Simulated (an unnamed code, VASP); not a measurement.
## Two plane-wave programs on MgO

File INCAR:

```
  ALGO = Normal
  EDIFF = 1E-6
  ENCUT = 600
  GGA = CA
  GGA_COMPAT = F
  ISIF = 2
  ISMEAR = 0
  LASPH = T
  LCHARG = F
  LREAL = F
  LWAVE = F
  NBANDS = 11
  NELM = 120
  PREC = Accurate
  SIGMA = 0.02
```

KPOINTS

```
k-points
0
Gamma
  10 10 10
```

Contents of POSCAR:

```
MgO
1.0
    0.0000000000      2.0593303401      2.0593303401
    2.0593303401      0.0000000000      2.0593303401
    2.0593303401      2.0593303401      0.0000000000
Mg O
1 1
Direct
    0.0000000000      0.0000000000      0.0000000000
    0.5000000000      0.5000000000      0.5000000000
```

Input for the unnamed code:

```yaml
crystal:
  lattice:
    - [0.0, 2.0593303401, 2.0593303401]
    - [2.0593303401, 0.0, 2.0593303401]
    - [2.0593303401, 2.0593303401, 0.0]
  atoms:
    - { symbol: Mg, position: [0.0, 0.0, 0.0] }
    - { symbol: O, position: [0.5, 0.5, 0.5] }
basis:
  ecutwfc: 420
kpoints:
  mp_grid: { grid: [10, 10, 10] }
hamiltonian:
  xc: lda
  pseudopotentials: { kind: paw, paw: { folder: soft_1 } }
scf:
  occupations: { method: gaussian, width: 0.02 }
output:
  forces: true
  stress: true
  eigenvalues: true
```

Alike in both runs: task single point; functional LDA; k mesh 10 × 10 × 10; occupations gaussian, width 0.02 eV; no spin polarisation.

```csv
,VASP,unnamed code
version,VASP 6.6.1,unnamed code
potentials or method,"VASP PAW LDA potentials, release 64 (Mg, O), cutoff 600 eV","scalar-relativistic, plane waves, PAW"
valence electrons in the cell,8,16
```

|  | VASP | unnamed code | unnamed code less VASP |
| --- | --- | --- | --- |
| gap on the k mesh at the Fermi level (eV) | 5.34 | 5.34 | +0.003 |
| least direct gap on the mesh (eV) | 5.34 | 5.34 | +0.003 |
| pressure (GPa) | 3.4 | 5.6 | +2.16 |

LDA's correlation is that of Perdew and Zunger in VASP and of Perdew and Wang (1992) in the unnamed code. VASP's potentials hold 8 valence electrons a cell and the unnamed code's 16, so a difference there can come from the potentials and not from the codes.

Run times:

|  | unnamed code | VASP |
| --- | --- | --- |
| wall time | 0.21 s | not given |
| run on | 4 threads | 1 core |
| processor | Intel Xeon 6975P-C (Granite Rapids) | Intel Xeon 6975P-C (Granite Rapids) |
| launch command | `dft run input.yaml --threads 4 --pin off --max-ram 10240MiB --backend cpu --events-out ev --progress --plain --runs-dir out` | `mpirun -np 1 vasp_std > vasp.out` |

Each run was timed once on a host shared with other jobs, which can slow it. A run may also have computed things that aren't shown. The unnamed code was a development build.
